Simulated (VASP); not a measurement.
# GaAs (F-43m) in VASP: a series of runs

Runs on GaAs. Level: PBE. Tasks: single point, relaxation of cell and atoms.

All numbers are computed with VASP 6.6.1; they aren't measurements. Logs are shortened: lines on timing, memory, paths and dates and some standing lists are left out, and cuts for length are marked.

## Step 1: The cell of the first run

The structure is cubic, space group F-43m (No. 216). The conventional cell has a = 5.750 Å, b = 5.750 Å, c = 5.750 Å, α = 90.00°, β = 90.00°, γ = 90.00°. Ga (site symmetry -43m) has 4 As at 2.49 Å within 3.3 Å. As (site symmetry -43m) has 4 Ga at 2.49 Å within 3.3 Å.

## Step 2: Single point, PBE

INCAR

```
PREC = Accurate
ENCUT = 500
EDIFF = 1E-6
ISMEAR = 1
SIGMA = 0.01
LREAL = False
LASPH = True
NELM = 120
ALGO = Normal
ISIF = 2
LWAVE = False
LCHARG = True
GGA = PE
LELF = True
LVHAR = True
NBANDS = 16
GGA_COMPAT = False
```

KPOINTS

```
regular mesh
0
Gamma
  4 4 4
```

POSCAR

```
GaAs
1.0
    0.0000000000      2.8752066700      2.8752066700
    2.8752066700      0.0000000000      2.8752066700
    2.8752066700      2.8752066700      0.0000000000
Ga As
1 1
Direct
    0.0000000000      0.0000000000      0.0000000000
    0.2500000000      0.2500000000      0.2500000000
```

Potentials or basis: VASP PAW PBE potentials, release 64 (Ga_d, As).

Command:

```
$ cat potpaw_PBE.64/Ga_d/POTCAR potpaw_PBE.64/As/POTCAR > POTCAR
$ mpirun -np 1 vasp_std > vasp.out
```

OUTCAR:

```text
PREC = Accurate
   ENCUT = 500
   EDIFF = 1E-6
   ISMEAR = 1
   LREAL = False
   LASPH = True
   NELM = 120
   ISIF = 2
   GGA = PE

 ion  position               nearest neighbor table
   1  0.000  0.000  0.000-   2 2.49   2 2.49   2 2.49   2 2.49
   2  0.250  0.250  0.250-   1 2.49   1 2.49   1 2.49   1 2.49

  LATTYP: Found a face centered cubic cell.
 ALAT       =     5.7504133400

  Lattice vectors:

 A1 = (   0.0000000000,   2.8752066700,   2.8752066700)
 A2 = (   2.8752066700,   0.0000000000,   2.8752066700)
 A3 = (   2.8752066700,   2.8752066700,   0.0000000000)

Analysis of symmetry for initial positions (statically):
=====================================================================
 Subroutine PRICEL returns:
 Original cell was already a primitive cell.

 Routine SETGRP: Setting up the symmetry group for a
 face centered cubic supercell.

 Subroutine GETGRP returns: Found 24 space group operations
 (whereof 24 operations were pure point group operations)
 out of a pool of 48 trial point group operations.

The static configuration has the point symmetry T_d .

Analysis of symmetry for dynamics (positions and initial velocities):
=====================================================================
 Subroutine PRICEL returns:
 Original cell was already a primitive cell.

 Routine SETGRP: Setting up the symmetry group for a
 face centered cubic supercell.

 Subroutine GETGRP returns: Found 24 space group operations
 (whereof 24 operations were pure point group operations)
 out of a pool of 48 trial point group operations.

The dynamic configuration has the point symmetry T_d .

 Subroutine INISYM returns: Found 24 space group operations
 (whereof 24 operations are pure point group operations),
 and found     1 'primitive' translations

----------------------------------------------------------------------------------------

                                     Primitive cell

  volume of cell :      47.5376

  direct lattice vectors                    reciprocal lattice vectors
     0.000000000  2.875206670  2.875206670    -0.173900543  0.173900543  0.173900543
     2.875206670  0.000000000  2.875206670     0.173900543 -0.173900543  0.173900543
     2.875206670  2.875206670  0.000000000     0.173900543  0.173900543 -0.173900543

  length of vectors
     4.066156267  4.066156267  4.066156267     0.301204575  0.301204575  0.301204575

  position of ions in fractional coordinates (direct lattice)
     0.000000000  0.000000000  0.000000000
     0.250000000  0.250000000  0.250000000

  ion indices of the primitive-cell ions
   primitive index   ion index
                 1           1
                 2           2

----------------------------------------------------------------------------------------

 KPOINTS: regular mesh

Automatic generation of k-mesh.
 Grid dimensions read from file:
 generate k-points for:    4    4    4

 Generating k-lattice:

  Cartesian coordinates                     Fractional coordinates (reciprocal lattice)
    -0.043475136  0.043475136  0.043475136     0.250000000  0.000000000  0.000000000
     0.043475136 -0.043475136  0.043475136     0.000000000  0.250000000  0.000000000
     0.043475136  0.043475136 -0.043475136     0.000000000  0.000000000  0.250000000

  Length of vectors
     0.075301144  0.075301144  0.075301144

  Shift w.r.t. Gamma in fractional coordinates (k-lattice)
     0.000000000  0.000000000  0.000000000

 Subroutine IBZKPT returns following result:
 ===========================================

 Found      8 irreducible k-points:

 Following reciprocal coordinates:
            Coordinates               Weight
  0.000000  0.000000  0.000000      1.000000
  0.250000  0.000000  0.000000      8.000000
  0.500000  0.000000  0.000000      4.000000
  0.250000  0.250000  0.000000      6.000000
  0.500000  0.250000  0.000000     24.000000
 -0.250000  0.250000  0.000000     12.000000
  0.500000  0.500000  0.000000      3.000000
 -0.250000  0.500000  0.250000      6.000000
   k-points           NKPTS =      8   k-points in BZ     NKDIM =      8   number of bands    NBANDS=     16
   number of dos      NEDOS =    301   number of ions     NIONS =      2
   total plane-waves  NPLWV =  27000
   dimension x,y,z NGX =    30 NGY =   30 NGZ =   30
   dimension x,y,z NGXF=    60 NGYF=   60 NGZF=   60
   ions per type =               1   1
   NGX,Y,Z   is equivalent  to a cutoff of  12.27, 12.27, 12.27 a.u.
   NGXF,Y,Z  is equivalent  to a cutoff of  24.53, 24.53, 24.53 a.u.
 SYSTEM =  unknown system
   PREC   = accura    normal or accurate (medium, high low for compatibility)
   ISTART =      0    job   : 0-new  1-cont  2-samecut
   ICHARG =      2    charge: 1-file 2-atom 10-const
   ISPIN  =      1    spin polarized calculation?
   LNONCOLLINEAR =      F non collinear calculations
   LSORBIT =      F    spin-orbit coupling
   LASPH  =      T    aspherical Exc in radial PAW
   ENCUT  =  500.0 eV  36.75 Ry    6.06 a.u.   7.41  7.41  7.41*2*pi/ulx,y,z
   NELM   =    120;   NELMIN=  2; NELMDL= -5     # of ELM steps
   EDIFF  = 0.1E-05   stopping-criterion for ELM
   LREAL  =      F    real-space projection
   EDIFFG = 0.1E-04   stopping-criterion for IOM
   NSW    =      0    number of steps for IOM
   IBRION =     -1    ionic relax: 0-MD 1-quasi-New 2-CG
   NFREE  =      0    steps in history (QN), initial steepest desc. (CG)
   ISIF   =      2    stress and relaxation
   ISYM   =      2    0-nonsym 1-usesym 2-fastsym
   POTIM  = 0.5000    time-step for ionic-motion
   TEBEG  =    0.0;   TEEND  =   0.0 temperature during run
   PSTRESS=    0.0 pullay stress
   NELECT =      18.0000    total number of electrons
   NUPDOWN=      -1.0000    fix difference up-down
   EMIN   =  10.00;   EMAX   =-10.00  energy-range for DOS
   EFERMI =   0.00;   METHOD = LEGACY
   ISMEAR =     1;   SIGMA  =   0.01  broadening in eV -4-tet -1-fermi 0-gaus
   EFERMI_NEDOS =   21; number of points for ismear=-14 and -15
   IALGO  =     38    algorithm
   IMIX   =      4    mixing-type and parameters
     AMIX     =   0.40;   BMIX     =  1.00
     AMIX_MAG =   1.60;   BMIX_MAG =  1.00
  volume/ion in A,a.u.               =      23.77       160.40
  Fermi-wavevector in a.u.,A,eV,Ry     =   1.184368  2.238131 19.085261  1.402727
  Thomas-Fermi vector in A             =   2.320583
   LORBIT       =      0    0 simple, 1 ext, 2 COOP (PROOUT), +10 PAW based schemes
   GGA     = PE    functional components
   LHFCALC =     F    Hartree Fock is set to
   AEXX    =    0.0000 exact exchange contribution
   IVDW    =     0    specifies the selected vdW correction
   LEPSILON=     F    determine dielectric tensor
   LRPA    =     F    only Hartree local field effects (RPA)
 non-spin polarized calculation
 Methfessel and Paxton  Order N= 1 SIGMA  =   0.01
  energy-cutoff  :      500.00
  volume of cell :       47.54
 maximum number of plane-waves:      1243
 NGX is ok and might be reduce to    30
   NGX = 15   NGY = 15   NGZ = 15

 number of electron      17.9999988 magnetization

 Free energy of the ion-electron system (eV)
  ---------------------------------------------------
  ext. energy  EPLUGINS =         0.00000000
  ---------------------------------------------------
  free energy    TOTEN  =        -8.10062758 eV

  energy without entropy =       -8.10062758  energy(sigma->0) =       -8.10062758

 E-fermi :   3.5658     XC(G=0):  -9.3330

 val. band max:        3.5167684787   @ k =   0.0000   0.0000   0.0000
 cond. band min:       3.6467660127   @ k =   0.0000   0.0000   0.0000
 fundamental gap:      0.1299975340
 Fermi energy:         3.5658417733

 k-point     1 :       0.0000    0.0000    0.0000
  band No.  band energies     occupation
      1     -11.2678      2.00000
      2     -11.2678      2.00000
      3     -11.2678      2.00000
      4     -11.2017      2.00000
      5     -11.2017      2.00000
      6      -8.8572      2.00000
[... 8 lines left out ...]
     15      13.4833      0.00000
     16      13.4833      0.00000

 k-point     2 :       0.2500    0.0000    0.0000
  band No.  band energies     occupation
      1     -11.3005      2.00000
      2     -11.2585      2.00000
      3     -11.2585      2.00000
      4     -11.2014      2.00000
      5     -11.2014      2.00000
      6      -8.2157      2.00000
[... 8 lines left out ...]
     15      12.4398      0.00000
     16      12.4398      0.00000

 k-point     3 :       0.5000    0.0000    0.0000
  band No.  band energies     occupation
      1     -11.3298      2.00000
      2     -11.2517      2.00000
      3     -11.2517      2.00000
      4     -11.1984      2.00000
      5     -11.1984      2.00000
      6      -7.2388      2.00000
[... 8 lines left out ...]
     15      15.1129      0.00000
     16      15.1129      0.00000

 k-point     4 :       0.2500    0.2500    0.0000
  band No.  band energies     occupation
      1     -11.3179      2.00000
      2     -11.2479      2.00000
      3     -11.2479      2.00000
      4     -11.2109      2.00000
      5     -11.1963      2.00000
      6      -7.9952      2.00000
[... 8 lines left out ...]
     15      14.4603      0.00000
     16      14.6121      0.00000

 k-point     5 :       0.5000    0.2500    0.0000
  band No.  band energies     occupation
      1     -11.3405      2.00000
      2     -11.2427      2.00000
      3     -11.2385      2.00000
      4     -11.2103      2.00000
      5     -11.1957      2.00000
      6      -6.9664      2.00000
[... 8 lines left out ...]
     15      15.2701      0.00000
     16      15.7035      0.00000

 k-point     6 :      -0.2500    0.2500    0.0000
  band No.  band energies     occupation
      1     -11.3278      2.00000
      2     -11.2485      2.00000
      3     -11.2469      2.00000
      4     -11.2031      2.00000
      5     -11.2012      2.00000
      6      -7.3431      2.00000
[... 8 lines left out ...]
     15      13.5869      0.00000
     16      15.8411      0.00000

 k-point     7 :       0.5000    0.5000    0.0000
  band No.  band energies     occupation
      1     -11.3579      2.00000
      2     -11.2271      2.00000
      3     -11.2271      2.00000
      4     -11.2221      2.00000
      5     -11.1909      2.00000
      6      -6.5573      2.00000
[... 8 lines left out ...]
     15      16.2837      0.00000
     16      16.5936      0.00000

 k-point     8 :      -0.2500    0.5000    0.2500
  band No.  band energies     occupation
      1     -11.3466      2.00000
      2     -11.2423      2.00000
      3     -11.2306      2.00000
      4     -11.2105      2.00000
      5     -11.1981      2.00000
      6      -6.5101      2.00000
[... 8 lines left out ...]
     15      15.3507      0.00000
     16      16.4935      0.00000

------------------------ aborting loop because EDIFF is reached ----------------------------------------

  FORCE on cell =-STRESS in cart. coord.  units (eV):
  Direction    XX          YY          ZZ          XY          YZ          ZX
  --------------------------------------------------------------------------------------
  -------------------------------------------------------------------------------------
  Total        0.0402096      0.0402096      0.0402096     -0.0000000      0.0000000     -0.0000000
  in kB        1.3551988      1.3551988      1.3551988     -0.0000000      0.0000000     -0.0000000
  external PRESSURE =       1.3551988 kB  Pullay stress =       0.0000000 kB

 VOLUME and BASIS-vectors are now :
 -----------------------------------------------------------------------------
  energy-cutoff  :      500.00
  volume of cell :       47.54
      direct lattice vectors                 reciprocal lattice vectors
     0.000000000  2.875206670  2.875206670    -0.173900543  0.173900543  0.173900543
     2.875206670  0.000000000  2.875206670     0.173900543 -0.173900543  0.173900543
     2.875206670  2.875206670  0.000000000     0.173900543  0.173900543 -0.173900543

 POSITION                                       TOTAL-FORCE (eV/Angst)
 -----------------------------------------------------------------------------------
      0.00000      0.00000      0.00000         0.000000      0.000000     -0.000000
      1.43760      1.43760      1.43760        -0.000000     -0.000000      0.000000
 -----------------------------------------------------------------------------------
    total drift:                                0.000000      0.000000      0.000000

  FREE ENERGIE OF THE ION-ELECTRON SYSTEM (eV)
  ---------------------------------------------------
  free  energy   TOTEN  =        -8.1006275755 eV

  energy  without entropy=       -8.1006275755  energy(sigma->0) =       -8.10062758
```

Wall time 8.3 s (1 thread of AMD EPYC 7R13 (Zen 3), shared host); peak memory 0.13 GiB.

What came out:

| Item | Value |
| --- | --- |
| Free energy | -8.1006 eV |
| Pressure | 0.1 GPa |
| Band gap on the k mesh | 0.13 eV |

Caveat: the k points lie up to 0.47 Å⁻¹ apart; semilocal functionals underestimate gaps, and a narrow one can read as zero.

## Step 3: Relaxation of cell and atoms, PBE

This run uses another cell than the first one, of 22.55 Å³/atom.

INCAR

```
SYSTEM = GaAs
  ALGO = Normal
  EDIFF = 1E-7
  EDIFFG = -0.03
  ENCUT = 500
  GGA = PE
  GGA_COMPAT = .False.
  IBRION = 2
  ISIF = 3
  ISMEAR = 1
  LASPH = .True.
  LCHARG = .False.
  LREAL = .False.
  LWAVE = .False.
  NELM = 120
  NELMIN = 4
  NSW = 80
  PREC = Accurate
  SIGMA = 0.01
```

KPOINTS

```
k-points
0
Gamma
  4 4 4
  0 0 0
```

POSCAR

```
GaAs
1.0
    0.0000000000      2.8250000000      2.8250000000
    2.8250000000      0.0000000000      2.8250000000
    2.8250000000      2.8250000000      0.0000000000
Ga As
1 1
Direct
    0.0000000000      0.0000000000      0.0000000000
    0.2500000000      0.2500000000      0.2500000000
```

Potentials or basis: VASP PAW PBE potentials, release 64 (Ga_d, As).

Command:

```
$ cat potpaw_PBE.64/Ga_d/POTCAR potpaw_PBE.64/As/POTCAR > POTCAR
$ mpirun -np 1 vasp_std > vasp.out
```

OUTCAR:

```text
SYSTEM = GaAs
   EDIFF = 1E-7
   EDIFFG = -0.03
   ENCUT = 500
   GGA = PE
   IBRION = 2
   ISIF = 3
   ISMEAR = 1
   LASPH = .True.
   LREAL = .False.
   NELM = 120
   NELMIN = 4
   NSW = 80
   PREC = Accurate

 ion  position               nearest neighbor table
   1  0.000  0.000  0.000-   2 2.45   2 2.45   2 2.45   2 2.45
   2  0.250  0.250  0.250-   1 2.45   1 2.45   1 2.45   1 2.45

  LATTYP: Found a face centered cubic cell.
 ALAT       =     5.6500000000

  Lattice vectors:

 A1 = (   0.0000000000,   2.8250000000,   2.8250000000)
 A2 = (   2.8250000000,   0.0000000000,   2.8250000000)
 A3 = (   2.8250000000,   2.8250000000,   0.0000000000)

[... 166 lines left out ...]
  -------------------------------------------------------------------------------------
  Total        1.0919893      1.0919893      1.0919893      0.0000000     -0.0000000      0.0000000
  in kB       38.8010625     38.8010625     38.8010625      0.0000000     -0.0000000      0.0000000
  external PRESSURE =      38.8010625 kB  Pullay stress =       0.0000000 kB
[... 95 lines left out ...]
--------------------------------------- Ionic step        4  -------------------------------------------

 number of electron      17.9999990 magnetization

 Free energy of the ion-electron system (eV)
  ---------------------------------------------------
  ext. energy  EPLUGINS =         0.00000000
  ---------------------------------------------------
  free energy    TOTEN  =        -8.10036199 eV

  energy without entropy =       -8.10036199  energy(sigma->0) =       -8.10036199

 E-fermi :   3.5572     XC(G=0):  -9.3205

 val. band max:        3.4929248517   @ k =   0.0000   0.0000   0.0000
 cond. band min:       3.6030486918   @ k =   0.0000   0.0000   0.0000
 fundamental gap:      0.1101238401
 Fermi energy:         3.5572132946

 k-point     1 :       0.0000    0.0000    0.0000
  band No.  band energies     occupation
      1     -11.2885      2.00000
      2     -11.2885      2.00000
      3     -11.2885      2.00000
      4     -11.2230      2.00000
      5     -11.2230      2.00000
      6      -8.8628      2.00000
      7       3.4929      2.00000
      8       3.4929      2.00000
      9       3.4929      2.00000
     10       3.6030     -0.00000
     11       7.1701      0.00000
     12       7.1701      0.00000
     13       7.1701      0.00000
[... 139 lines left out ...]
  FREE ENERGIE OF THE ION-ELECTRON SYSTEM (eV)
  ---------------------------------------------------
  free  energy   TOTEN  =        -8.1003619917 eV

  energy  without entropy=       -8.1003619917  energy(sigma->0) =       -8.10036199

 reached required accuracy - stopping structural energy minimisation
```

CONTCAR:

```text
GaAs
   1.00000000000000
     0.0000000000000000    2.8778210887857005    2.8778210887857005
     2.8778210887857005   -0.0000000000000000    2.8778210887857005
     2.8778210887857005    2.8778210887857005    0.0000000000000000
  Ga              As
     1     1
Direct
     0.0000000000000000    0.0000000000000000    0.0000000000000000
     0.2500000000000000    0.2500000000000000    0.2500000000000000

  0.00000000E+00  0.00000000E+00  0.00000000E+00
  0.00000000E+00  0.00000000E+00  0.00000000E+00
```

It took 25 s on 1 thread of AMD EPYC 7R13 (Zen 3), shared host; peak memory 0.14 GiB.

Results:

| Item | Value |
| --- | --- |
| Free energy | -8.1004 eV |
| Relaxed volume | 23.83 Å³/atom |
| Relaxed cell | a = 4.070 Å, b = 4.070 Å, c = 4.070 Å, α = 60.00°, β = 60.00°, γ = 60.00° |
| Space group after relaxing (to 0.1 Å) | F-43m (No. 216) |
| Energy gained by relaxing | 14.7 meV/atom |
| Ionic steps | 4 |
| Pressure after relaxing | 0.0 GPa |
| Band gap on the k mesh | 0.11 eV |

Step by step:
| step | energy change (eV) | largest force (eV/Å) | pressure (GPa) | volume (Å³) |
| --- | --- | --- | --- | --- |
| 1 | 0.0000 | 0.0000 | 3.88 | 45.09 |
| 2 | -0.0264 | 0.0000 | -0.58 | 48.75 |
| 3 | -0.0293 | 0.0000 | -0.22 | 47.82 |
| 4 | -0.0295 | 0.0000 | 0.00 | 47.67 |

Final structure:
```
CELL_PARAMETERS angstrom
0.00000 2.87782 2.87782
2.87782 0.00000 2.87782
2.87782 2.87782 0.00000
ATOMIC_POSITIONS crystal
Ga 0.00000 0.00000 0.00000
As 0.25000 0.25000 0.25000
```

Caveat: the k points lie up to 0.47 Å⁻¹ apart in the final cell; semilocal functionals underestimate gaps, and a narrow one can read as zero.
